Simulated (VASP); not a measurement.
# SnH3 (P4/mmm) in VASP: further runs

The runs below take SnH3 through single point, with PBE.

All numbers are computed with VASP 6.6.1; they aren't measurements. Logs are shortened: lines on timing, memory, paths and dates and some standing lists are left out, and cuts for length are marked.

## Step 1: The cell of the first run

The typed cell holds 4 atoms: a = 3.343 Å, b = 3.343 Å, c = 3.341 Å, α = 90.00°, β = 90.00°, γ = 90.00°.

## Step 2: Single point, PBE

INCAR reads:

```
SYSTEM = SnH3
PREC = Accurate
ENCUT = 520
EDIFF = 1E-6
ISMEAR = 0
SIGMA = 0.1
LREAL = .False.
LASPH = .True.
NELM = 60
ALGO = Normal
ISIF = 2
LWAVE = .False.
LCHARG = .False.
GGA = PE
NBANDS = 16
```

KPOINTS reads:

```
Automatic mesh
0
Gamma
  6 6 6
  0 0 0
```

POSCAR reads:

```
SnH3
1.0
    3.3434862944      0.0000000000      0.0000000000
    0.0000000000      3.3434862944      0.0000000000
    0.0000000000      0.0000000000      3.3413061331
Sn H
1 3
Direct
    0.0000000000      0.0000000000      0.0000000000
    0.0000000000      0.5000000000      0.5000000000
    0.5000000000      0.0000000000      0.5000000000
    0.5000000000      0.5000000000      0.0000000000
```

Potentials or basis: VASP PAW PBE potentials, release 64 (Sn_d, H).

On the command line:

```console
> cat potpaw_PBE.64/Sn_d/POTCAR potpaw_PBE.64/H/POTCAR > POTCAR
> mpirun -np 1 vasp_std > vasp.out
```

OUTCAR:

```text
SYSTEM = SnH3
   PREC = Accurate
   ENCUT = 520
   EDIFF = 1E-6
   ISMEAR = 0
   LREAL = .False.
   LASPH = .True.
   NELM = 60
   ISIF = 2
   GGA = PE

 ion  position               nearest neighbor table
   1  0.000  0.000  0.000-
   2  0.000  0.500  0.500-
   3  0.500  0.000  0.500-
   4  0.500  0.500  0.000-

  LATTYP: Found a simple tetragonal cell.
 ALAT       =     3.3434862944
 C/A-ratio  =     0.9993479377

  Lattice vectors:

 A1 = (   3.3434862944,   0.0000000000,   0.0000000000)
 A2 = (   0.0000000000,   3.3434862944,   0.0000000000)
 A3 = (   0.0000000000,   0.0000000000,   3.3413061331)

Analysis of symmetry for initial positions (statically):
=====================================================================
 Subroutine PRICEL returns:
 Original cell was already a primitive cell.

 Routine SETGRP: Setting up the symmetry group for a
 simple tetragonal supercell.

 Subroutine GETGRP returns: Found 16 space group operations
 (whereof 16 operations were pure point group operations)
 out of a pool of 16 trial point group operations.

The static configuration has the point symmetry D_4h.

Analysis of symmetry for dynamics (positions and initial velocities):
=====================================================================
 Subroutine PRICEL returns:
 Original cell was already a primitive cell.

 Routine SETGRP: Setting up the symmetry group for a
 simple tetragonal supercell.

 Subroutine GETGRP returns: Found 16 space group operations
 (whereof 16 operations were pure point group operations)
 out of a pool of 16 trial point group operations.

The dynamic configuration has the point symmetry D_4h.

 Subroutine INISYM returns: Found 16 space group operations
 (whereof 16 operations are pure point group operations),
 and found     1 'primitive' translations

----------------------------------------------------------------------------------------

                                     Primitive cell

  volume of cell :      37.3521

  direct lattice vectors                    reciprocal lattice vectors
     3.343486294  0.000000000  0.000000000     0.299089008  0.000000000  0.000000000
     0.000000000  3.343486294  0.000000000     0.000000000  0.299089008  0.000000000
     0.000000000  0.000000000  3.341306133     0.000000000  0.000000000  0.299284160

  length of vectors
     3.343486294  3.343486294  3.341306133     0.299089008  0.299089008  0.299284160

  position of ions in fractional coordinates (direct lattice)
     0.000000000  0.000000000  0.000000000
     0.000000000  0.500000000  0.500000000
     0.500000000  0.000000000  0.500000000
     0.500000000  0.500000000  0.000000000

  ion indices of the primitive-cell ions
   primitive index   ion index
                 1           1
                 2           2
                 3           3
                 4           4

----------------------------------------------------------------------------------------

 KPOINTS: Automatic mesh

Automatic generation of k-mesh.
 Grid dimensions read from file:
 generate k-points for:    6    6    6

 Generating k-lattice:

  Cartesian coordinates                     Fractional coordinates (reciprocal lattice)
     0.049848168  0.000000000  0.000000000     0.166666667  0.000000000  0.000000000
     0.000000000  0.049848168  0.000000000     0.000000000  0.166666667  0.000000000
     0.000000000  0.000000000  0.049880693     0.000000000  0.000000000  0.166666667

  Length of vectors
     0.049848168  0.049848168  0.049880693

  Shift w.r.t. Gamma in fractional coordinates (k-lattice)
     0.000000000  0.000000000  0.000000000

 Subroutine IBZKPT returns following result:
 ===========================================

 Found     40 irreducible k-points:

 Following reciprocal coordinates:
            Coordinates               Weight
  0.000000  0.000000  0.000000      1.000000
  0.166667  0.000000  0.000000      4.000000
  0.333333  0.000000  0.000000      4.000000
  0.500000  0.000000  0.000000      2.000000
  0.166667  0.166667  0.000000      4.000000
  0.333333  0.166667  0.000000      8.000000
[... 16 lines left out ...]
  0.333333  0.000000  0.333333      8.000000
  0.500000  0.000000  0.333333      4.000000
 [... further k-points ...]
   k-points           NKPTS =     40   k-points in BZ     NKDIM =     40   number of bands    NBANDS=     16
   number of dos      NEDOS =    301   number of ions     NIONS =      4
   total plane-waves  NPLWV =  21952
   dimension x,y,z NGX =    28 NGY =   28 NGZ =   28
   dimension x,y,z NGXF=    56 NGYF=   56 NGZF=   56
   ions per type =               1   3
   NGX,Y,Z   is equivalent  to a cutoff of  13.92, 13.92, 13.93 a.u.
   NGXF,Y,Z  is equivalent  to a cutoff of  27.84, 27.84, 27.86 a.u.
 SYSTEM =  SnH3
   PREC   = accura    normal or accurate (medium, high low for compatibility)
   ISTART =      0    job   : 0-new  1-cont  2-samecut
   ICHARG =      2    charge: 1-file 2-atom 10-const
   ISPIN  =      1    spin polarized calculation?
   LNONCOLLINEAR =      F non collinear calculations
   LSORBIT =      F    spin-orbit coupling
   LASPH  =      T    aspherical Exc in radial PAW
   ENCUT  =  520.0 eV  38.22 Ry    6.18 a.u.   6.22  6.22  6.21*2*pi/ulx,y,z
   NELM   =     60;   NELMIN=  2; NELMDL= -5     # of ELM steps
   EDIFF  = 0.1E-05   stopping-criterion for ELM
   LREAL  =      F    real-space projection
   EDIFFG = 0.1E-04   stopping-criterion for IOM
   NSW    =      0    number of steps for IOM
   IBRION =     -1    ionic relax: 0-MD 1-quasi-New 2-CG
   NFREE  =      0    steps in history (QN), initial steepest desc. (CG)
   ISIF   =      2    stress and relaxation
   ISYM   =      2    0-nonsym 1-usesym 2-fastsym
   POTIM  = 0.5000    time-step for ionic-motion
   TEBEG  =    0.0;   TEEND  =   0.0 temperature during run
   PSTRESS=    0.0 pullay stress
   NELECT =      17.0000    total number of electrons
   NUPDOWN=      -1.0000    fix difference up-down
   EMIN   =  10.00;   EMAX   =-10.00  energy-range for DOS
   EFERMI =   0.00;   METHOD = LEGACY
   ISMEAR =     0;   SIGMA  =   0.10  broadening in eV -4-tet -1-fermi 0-gaus
   EFERMI_NEDOS =   21; number of points for ismear=-14 and -15
   IALGO  =     38    algorithm
   IMIX   =      4    mixing-type and parameters
     AMIX     =   0.40;   BMIX     =  1.00
     AMIX_MAG =   1.60;   BMIX_MAG =  1.00
  volume/ion in A,a.u.               =       9.34        63.02
  Fermi-wavevector in a.u.,A,eV,Ry     =   1.259271  2.379678 21.575636  1.585765
  Thomas-Fermi vector in A             =   2.392840
   LORBIT       =      0    0 simple, 1 ext, 2 COOP (PROOUT), +10 PAW based schemes
   GGA     = PE    functional components
   LHFCALC =     F    Hartree Fock is set to
   AEXX    =    0.0000 exact exchange contribution
   IVDW    =     0    specifies the selected vdW correction
   LEPSILON=     F    determine dielectric tensor
   LRPA    =     F    only Hartree local field effects (RPA)
 non-spin polarized calculation
 Gauss-broadening in eV      SIGMA  =   0.10
  energy-cutoff  :      520.00
  volume of cell :       37.35
 maximum number of plane-waves:      1024
 NGX is ok and might be reduce to    28
   NGX = 13   NGY = 13   NGZ = 13

 number of electron      17.0000003 magnetization

 Free energy of the ion-electron system (eV)
  ---------------------------------------------------
  ext. energy  EPLUGINS =         0.00000000
  ---------------------------------------------------
  free energy    TOTEN  =       -10.83448897 eV

  energy without entropy =      -10.82813704  energy(sigma->0) =      -10.83131301

 E-fermi :   5.4928     XC(G=0): -10.3492

 val. band max:        5.4287852693   @ k =   0.3333   0.1667   0.1667
 cond. band min:       5.6654524792   @ k =   0.1667   0.0000   0.5000
 fundamental gap:      0.2366672099
 Fermi energy:         5.4928153676

 k-point     1 :       0.0000    0.0000    0.0000
  band No.  band energies     occupation
      1     -15.8142      2.00000
      2     -15.8136      2.00000
      3     -15.6143      2.00000
      4     -15.6143      2.00000
      5     -15.6143      2.00000
      6      -5.9781      2.00000
[... 8 lines left out ...]
     15      21.6152      0.00000
     16      21.6206      0.00000

 k-point     2 :       0.1667    0.0000    0.0000
  band No.  band energies     occupation
      1     -15.8102      2.00000
      2     -15.7760      2.00000
      3     -15.6266      2.00000
      4     -15.6266      2.00000
      5     -15.6133      2.00000
      6      -5.6018      2.00000
[... 8 lines left out ...]
     15      19.6651      0.00000
     16      19.6804      0.00000

 k-point     3 :       0.3333    0.0000    0.0000
  band No.  band energies     occupation
      1     -15.8027      2.00000
      2     -15.7005      2.00000
      3     -15.6511      2.00000
      4     -15.6511      2.00000
      5     -15.6114      2.00000
      6      -4.4838      2.00000
[... 8 lines left out ...]
     15      16.7804      0.00000
     16      18.8854      0.00000

 k-point     4 :       0.5000    0.0000    0.0000
  band No.  band energies     occupation
      1     -15.7989      2.00000
      2     -15.6634      2.00000
      3     -15.6634      2.00000
      4     -15.6627      2.00000
      5     -15.6104      2.00000
      6      -3.1157      2.00000
[... 8 lines left out ...]
     15      15.3693      0.00000
     16      20.1920      0.00000
[... 324 lines left out ...]
 k-point    22 :       0.1667    0.0000    0.3333
  band No.  band energies     occupation
      1     -15.7769      2.00000
      2     -15.6835      2.00000
      3     -15.6693      2.00000
      4     -15.6502      2.00000
      5     -15.6234      2.00000
      6      -4.1046      2.00000
[... 8 lines left out ...]
     15      17.9207      0.00000
     16      20.4187      0.00000

 k-point    23 :       0.3333    0.0000    0.3333
  band No.  band energies     occupation
      1     -15.7458      2.00000
      2     -15.7048      2.00000
      3     -15.6479      2.00000
      4     -15.6472      2.00000
      5     -15.6300      2.00000
      6      -2.9874      2.00000
[... 8 lines left out ...]
     15      18.3678      0.00000
     16      19.1214      0.00000

 k-point    24 :       0.5000    0.0000    0.3333
  band No.  band energies     occupation
      1     -15.7367      2.00000
      2     -15.7227      2.00000
      3     -15.6593      2.00000
      4     -15.6464      2.00000
      5     -15.5964      2.00000
      6      -1.5969      2.00000
[... 8 lines left out ...]
     15      18.5590      0.00000
     16      19.2414      0.00000

 [... further k-points ...]

------------------------ aborting loop because EDIFF is reached ----------------------------------------

  FORCE on cell =-STRESS in cart. coord.  units (eV):
  Direction    XX          YY          ZZ          XY          YZ          ZX
  --------------------------------------------------------------------------------------
  -------------------------------------------------------------------------------------
  Total       -0.1269610     -0.1269610     -0.1040894      0.0000000     -0.0000000     -0.0000000
  in kB       -5.4458489     -5.4458489     -4.4647966      0.0000000     -0.0000000     -0.0000000
  external PRESSURE =      -5.1188315 kB  Pullay stress =       0.0000000 kB

 VOLUME and BASIS-vectors are now :
 -----------------------------------------------------------------------------
  energy-cutoff  :      520.00
  volume of cell :       37.35
      direct lattice vectors                 reciprocal lattice vectors
     3.343486294  0.000000000  0.000000000     0.299089008  0.000000000  0.000000000
     0.000000000  3.343486294  0.000000000     0.000000000  0.299089008  0.000000000
     0.000000000  0.000000000  3.341306133     0.000000000  0.000000000  0.299284160

 POSITION                                       TOTAL-FORCE (eV/Angst)
 -----------------------------------------------------------------------------------
      0.00000      0.00000      0.00000         0.000000      0.000000      0.000000
      0.00000      1.67174      1.67065         0.000000      0.000000      0.000000
      1.67174      0.00000      1.67065         0.000000      0.000000      0.000000
      1.67174      1.67174      0.00000         0.000000      0.000000      0.000000
 -----------------------------------------------------------------------------------
    total drift:                               -0.000000     -0.000000     -0.000000

  FREE ENERGIE OF THE ION-ELECTRON SYSTEM (eV)
  ---------------------------------------------------
  free  energy   TOTEN  =       -10.8344889654 eV

  energy  without entropy=      -10.8281370449  energy(sigma->0) =      -10.83131301
```

Run time: 33 s. Hardware: 1 thread of Intel Xeon 8259CL, shared host; peak memory 0.17 GiB.

Results:

```yaml
Free_energy: -10.8345 eV
Pressure: -0.5 GPa
Band_gap_on_the_k_mesh: zero (an odd number of electrons rules out a gap without spin polarisation)
```

Levels at points of the mesh, in eV from the Fermi level:
```csv
k point,band 5,band 6,band 7,band 8,band 9,band 10,band 11,band 12,band 13,band 14
"(0.00, 0.00, 0.00)",-21.11,-11.47,0.28,0.29,3.11,3.28,3.28,3.29,14.05,14.06
"(0.50, 0.00, 0.00)",-21.10,-8.61,-7.28,0.82,2.96,5.37,5.38,8.14,8.88,9.86
"(0.50, 0.50, 0.00)",-21.06,-5.36,-4.95,-4.95,-2.88,6.13,6.13,7.56,10.78,12.34
"(0.00, 0.00, 0.50)",-21.10,-8.60,-7.28,0.82,2.96,5.37,5.37,8.13,8.88,9.86
"(0.50, 0.00, 0.50)",-21.06,-5.35,-4.95,-4.94,-2.88,6.11,6.12,7.55,10.77,12.33
"(0.50, 0.50, 0.50)",-21.05,-2.73,-1.96,-1.96,-1.96,-0.66,-0.65,-0.65,5.05,21.67
```

Caveat: spin-orbit coupling is left out, which moves the levels of the heavy elements.

## Step 3: Single point, PBE

This run uses another cell than the first one, of 10.50 Å³/atom.

INCAR reads:

```
SYSTEM = SnH3
ALGO = Normal
EDIFF = 1E-7
ENCUT = 520
GGA = PE
ISIF = 2
ISMEAR = 0
LASPH = .True.
LCHARG = .False.
LREAL = .False.
LWAVE = .False.
NBANDS = 16
NELM = 100
PREC = Accurate
SIGMA = 0.1
```

KPOINTS reads:

```
k-points
0
Gamma
  6 6 6
  0 0 0
```

POSCAR reads:

```
SnH3
1.0
    3.4878950071      0.0000000000      0.0000000000
    0.0000000000      3.4878950071      0.0000000000
    0.0000000000      0.0000000000      3.4520443145
Sn H
1 3
Direct
    0.0000000000      0.0000000000      0.0000000000
    0.0000000000      0.5000000000      0.5000000000
    0.5000000000      0.0000000000      0.5000000000
    0.5000000000      0.5000000000      0.0000000000
```

Potentials or basis: VASP PAW PBE potentials, release 64 (Sn_d, H).

On the command line:

```console
> cat potpaw_PBE.64/Sn_d/POTCAR potpaw_PBE.64/H/POTCAR > POTCAR
> mpirun -np 1 vasp_std > vasp.out
```

Run time: 40 s. Hardware: 1 thread of Intel Xeon 8259CL, shared host; peak memory 0.17 GiB.

Results (log left out):

| Property | Result |
| --- | --- |
| Free energy | -10.7324 eV |
| Pressure | -6.3 GPa |
| Band gap on the k mesh | zero (an odd number of electrons rules out a gap without spin polarisation) |

Stress tensor (GPa, compression positive):
```
-6.75  0.00  0.00
 0.00 -6.75  0.00
 0.00  0.00 -5.44
```

Levels at points of the mesh, in eV from the Fermi level:
| k point | band 7 | band 8 | band 9 | band 10 | band 11 | band 12 |
| --- | --- | --- | --- | --- | --- | --- |
| (0.00, 0.00, 0.00) | 0.25 | 0.38 | 2.40 | 3.07 | 3.07 | 3.29 |
| (0.50, 0.00, 0.00) | -6.47 | 0.86 | 2.37 | 4.81 | 5.03 | 7.62 |
| (0.50, 0.50, 0.00) | -4.39 | -4.39 | -2.49 | 5.78 | 5.78 | 6.78 |
| (0.00, 0.00, 0.50) | -6.46 | 0.80 | 2.33 | 4.89 | 4.89 | 7.48 |
| (0.50, 0.00, 0.50) | -4.37 | -4.29 | -2.49 | 5.56 | 5.62 | 6.63 |
| (0.50, 0.50, 0.50) | -1.71 | -1.71 | -1.67 | -0.48 | -0.37 | -0.37 |

Caveat: the cell stands under tension; spin-orbit coupling is left out, which moves the levels of the heavy elements.

The gap in the log of VASP goes by the Fermi energy; the results here count the filled bands.